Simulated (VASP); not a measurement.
Wanted: the native input for a VASP 6.6.1 run.

```
Task                   : relaxation of cell and atoms
Functional             : PBE
Potentials or basis    : VASP PAW PBE potentials, release 64 (C_h, O_h)
Cutoff                 : 1340 eV
k mesh                 : 6 × 6 × 4
Occupations            : gaussian, width 0.02 eV
Spin                   : no spin polarisation
Dipole correction      : no
Further INCAR settings : ALGO = Normal; EDIFF = 1e-07; IBRION = 2; EDIFFG = -0.01; NSW = 100; ISIF = 3
```

The structure of CO lies in POSCAR:

```
CO
1.0
    4.1588334876      0.0000000000      0.0000000000
   -2.0794167438      3.6016554504      0.0000000000
    0.0000000000      0.0000000000      7.3685088017
C O
2 2
Direct
    0.3333333333      0.6666666667      0.1140415205
    0.6666666667      0.3333333333      0.6140415205
    0.3333333333      0.6666666667      0.2680584795
    0.6666666667      0.3333333333      0.7680584795
```

One way to write it, as run:

INCAR

```
SYSTEM = CO
PREC = Accurate ; ENCUT = 1340
EDIFF = 1E-7 ; ISMEAR = 0
SIGMA = 0.02 ; LREAL = .False.
LASPH = .True. ; NELM = 120
ALGO = Normal ; ISIF = 3
LWAVE = .False. ; LCHARG = .False.
GGA = PE ; IBRION = 2
NSW = 100 ; EDIFFG = -0.01
GGA_COMPAT = .False. ; NELMIN = 4
```

KPOINTS

```
regular mesh
0
Gamma
  6 6 4
  0 0 0
```

Potentials or basis: VASP PAW PBE potentials, release 64 (C_h, O_h).

Run with:

```console
$ cat potpaw_PBE.64/C_h/POTCAR potpaw_PBE.64/O_h/POTCAR > POTCAR
$ mpirun -np 1 vasp_std > vasp.out
```

It gave:

The relaxed volume is 29.89 Å³/atom and the relaxed cell is a = 4.263 Å, b = 4.263 Å, c = 7.597 Å, α = 90.00°, β = 90.00°, γ = 120.00°. The space group after relaxing (to 0.1 Å) is P6_3mc (No. 186) and the energy gained by relaxing is 0.8 meV/atom. The ionic steps are 10 and the pressure after relaxing is 0.0 GPa. The band gap on the k mesh is 6.21 eV (least direct gap 6.22 eV).

Caveat: this functional lacks dispersion, which holds the molecules together, so the pressure and a relaxed volume are unreliable.

Run time: 9.8 min on 1 thread of Intel(R) Xeon(R) Platinum 8559C (Emerald Rapids) (shared host), peak memory 0.6 GiB.
